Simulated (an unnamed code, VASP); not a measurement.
# Two plane-wave programs on GaCuSe2

```xyz
8
Lattice="-2.8362 2.8362 5.6301 2.8362 -2.8362 5.6301 2.8362 2.8362 -5.6301" Properties=species:S:1:pos:R:3 pbc="T T T"
Ga    0.0000    0.0000    5.6301
Ga    2.8362    0.0000    2.8150
Cu    0.0000    0.0000    0.0000
Cu    0.0000    2.8362    2.8150
Se    1.3828    1.4181    1.4075
Se    1.4181    4.2895   -1.4075
Se    1.4534    1.4181    7.0376
Se    1.4181   -1.4534    4.2225
```

Alike in both runs: functional PBE; k mesh 10 × 10 × 10; occupations gaussian, width 0.1 eV; no spin polarisation.

The unnamed code relaxed the structure, and its values are those at the end. VASP's run is a single point on that final structure, the one shown.

|  | VASP | unnamed code |
| --- | --- | --- |
| version | VASP 6.6.1 | unnamed code |
| potentials or method | VASP PAW PBE potentials, release 64 (Ga_d, Cu, Se) | scalar-relativistic, plane waves, PAW |
| plane-wave cutoff (eV) | 600 | 420 |
| valence electrons in the cell | 72 | 128 |

The unnamed code gave:

- gap on the k mesh at the Fermi level (eV): none
- pressure (GPa): 0.0
- rms of the force components (eV/Å): 0.001

Q: What did VASP give for the same quantities?

A: gap on the k mesh at the Fermi level (eV): none; pressure (GPa): 0.2; rms of the force components (eV/Å): 0.005.

A gap of «none» marks a metal or a gap that the smearing closes. The functional is the same, so the differences come from potentials, cutoffs and numerics. VASP's potentials hold 72 valence electrons a cell and the unnamed code's 128, so a difference there can come from the potentials and not from the codes.

Run times:

- unnamed code: 293 s of wall time on 2 threads of an Intel Xeon at 2.5 GHz (Skylake/Cascade Lake), started by `dft run input.yaml --threads 2 --pin off --max-ram 5120MiB --backend cpu --events-out ev --progress --plain --runs-dir out`.

Each time is that of a single run on a host shared with other jobs, which can slow it. The unnamed code's time covers its whole relaxation, of 2 steps. The unnamed code was a development build. These times show the scale of the cost.
